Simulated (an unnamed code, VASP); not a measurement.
**Fe: VASP beside the unnamed code**

```xyz
1
Lattice="2.3858 0.0000 0.0000 0.0000 2.3858 0.0000 0.0000 0.0000 2.3323" Properties=species:S:1:pos:R:3 pbc="T T T"
Fe    0.0000    0.0000    0.0000
```

Change from the starting cell: z stretched by -1.5 % at fixed volume.

Alike in both runs: task single point; functional PBE; k mesh 18 × 18 × 18; occupations fermi-dirac, width 0.03 eV; collinear spin.

|  | VASP | unnamed code |
| --- | --- | --- |
| version | VASP 6.6.1 | unnamed code |
| potentials or method | VASP PAW PBE potentials, release 64 (Fe), cutoff 520 eV | all-electron LAPW, scalar-relativistic |

|  | VASP | unnamed code | unnamed code less VASP |
| --- | --- | --- | --- |
| pressure (GPa) | -0.2 | 0.1 | +0.33 |
| traceless stress, the component that is largest in VASP (GPa) | 5.81 | 6.14 | +0.333 |
| net moment per atom (μB) | 2.37 | 2.36 | -0.013 |
| size of the moment on the site where the two differ most (μB) | 2.36 | 2.38 | +0.015 |

Site moments also hang on the region over which each program counts them. The unnamed code ran all-electron here, and VASP with PAW potentials.
